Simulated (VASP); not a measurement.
The system is CaF2.

```
Ca F
1.0
     0.00000    2.74909    2.74909
     2.74909    0.00000    2.74909
     2.74909    2.74909    0.00000
Ca F
1 2
Direct
  0.00000 0.00000 0.00000
  0.75000 0.75000 0.75000
  0.25000 0.25000 0.25000
```

Base run:

```yaml
Program: VASP 6.6.1
Functional: PBEsol
Potentials_or_basis: VASP PAW PBE potentials, release 64 (Ca_sv, F)
Cutoff: 600 eV
k_mesh: 8 × 8 × 8
Occupations: fermi-dirac, width 0.05 eV
Spin: no spin polarisation
```

Its results: band gap on the k mesh 6.98 eV (least direct gap 7.24 eV); pressure -3.2 GPa.

Problem. The run is repeated on the same cell with these changes: functional from PBEsol to LDA; potentials or basis from VASP PAW PBE potentials, release 64 (Ca_sv, F) to VASP PAW LDA potentials, release 64 (Ca_sv, F). What comes out?

Solution. Band gap on the k mesh 6.79 eV (least direct gap 7.05 eV); pressure -7.5 GPa.

Caveats: the cell stands under tension; the PAW data sets were made with another functional, which shifts forces and pressure a little (at least some runs).

A k mesh can miss the band edges.

Wall time of the runs with 3 atoms in the input: LDA single point, 31 s; PBEsol single point, 39 s. They ran on one MPI rank of Intel Xeon 8259CL. Launch command: `mpirun -np 1 vasp_std > vasp.out`. Each time covers all that its run computed. The hosts were shared with other jobs, which can slow a run.
